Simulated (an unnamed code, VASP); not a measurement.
One calculation of SiB4C, two programs

INCAR

```
ALGO = Normal ; EDIFF = 1E-6
EDIFFG = -0.01 ; ENCUT = 600
GGA = PE ; IBRION = 2
ISIF = 3 ; ISMEAR = 0
LASPH = T ; LCHARG = F
LREAL = F ; LWAVE = F
NELM = 80 ; NSW = 100
PREC = Accurate ; SIGMA = 0.1
```

KPOINTS

```
k-points
0
Gamma
  12 12 8
```

Contents of POSCAR:

```
SiB4C
1.0
    3.2877754649      0.0000000000      0.0000000000
    0.0000000000      3.2877754649      0.0000000000
    0.0000000000      0.0000000000      5.0457482858
Si B C
1 4 1
Direct
    0.0000000000      0.0000000000      0.0000000000
    0.0000000000      0.0000000000      0.6489226036
    0.5000000000      0.5000000000      0.1871361922
    0.5000000000      0.5000000000      0.8128638078
    0.0000000000      0.0000000000      0.3510773964
    0.5000000000      0.5000000000      0.5000000000
```

Input for the unnamed code:

```yaml
crystal:
  lattice:
    - [3.2877754649, 0.0, 0.0]
    - [0.0, 3.2877754649, 0.0]
    - [0.0, 0.0, 5.0457482858]
  atoms:
    - { symbol: Si, position: [0.0, 0.0, 0.0] }
    - { symbol: B, position: [0.0, 0.0, 0.6489226036] }
    - { symbol: B, position: [0.5, 0.5, 0.1871361922] }
    - { symbol: B, position: [0.5, 0.5, 0.8128638078] }
    - { symbol: B, position: [0.0, 0.0, 0.3510773964] }
    - { symbol: C, position: [0.5, 0.5, 0.5] }
basis:
  ecutwfc: 420
kpoints:
  mp_grid: { grid: [12, 12, 8] }
hamiltonian:
  xc: pbe
scf:
  occupations: { method: gaussian, width: 0.1 }
output:
  forces: true
  stress: true
  eigenvalues: true
  write_density: true
  write_potential: true
  elf: true
  volumetric_format: npy
relax:
  adjacent_minimum: "off"
  f_tol: 0.01
  max_steps: 80
  cell: { stress_tol: 0.05 }
```

Change from the starting cell: species swapped into the LaNdC4 type (P4/mmm, No. 123).

Alike in both runs: task relaxation of cell and atoms; functional PBE; k mesh 12 × 12 × 8; occupations gaussian, width 0.1 eV; no spin polarisation.

|  | VASP | unnamed code |
| --- | --- | --- |
| version | VASP 6.6.1 | unnamed code |
| potentials or method | VASP PAW PBE potentials, release 64 (Si, B, C) | scalar-relativistic, plane waves, PAW |
| plane-wave cutoff (eV) | 600 | 420 |
| valence electrons in the cell | 20 | 20 |

|  | VASP | unnamed code | unnamed code less VASP |
| --- | --- | --- | --- |
| gap on the k mesh at the Fermi level, each at its own relaxed structure (eV) | none | none | - |
| relaxed volume (Å³/atom) | 9.12 | 9.13 | +0.012 |
| relaxed length of the cell vector where the two differ most in proportion (Å) | 3.300 | 3.302 | +0.0018 |

A gap of «none» marks a metal or a gap that the smearing closes.

Time and hardware:

|  | unnamed code | VASP |
| --- | --- | --- |
| wall time | 35 s | not given |
| run on | 1 thread | 1 core |
| processor | Intel Xeon 6975P-C (Granite Rapids) | Intel Xeon 6975P-C (Granite Rapids) |
| launch command | `dft run input.yaml --threads 1 --pin off --max-ram 2560MiB --backend cpu --events-out ev --progress --plain --runs-dir out` | `mpirun -np 1 vasp_std > vasp.out` |

Each time is that of a single run on a shared host, so it is rough. The unnamed code's time covers its whole relaxation, of 7 steps. The unnamed code was a development build.
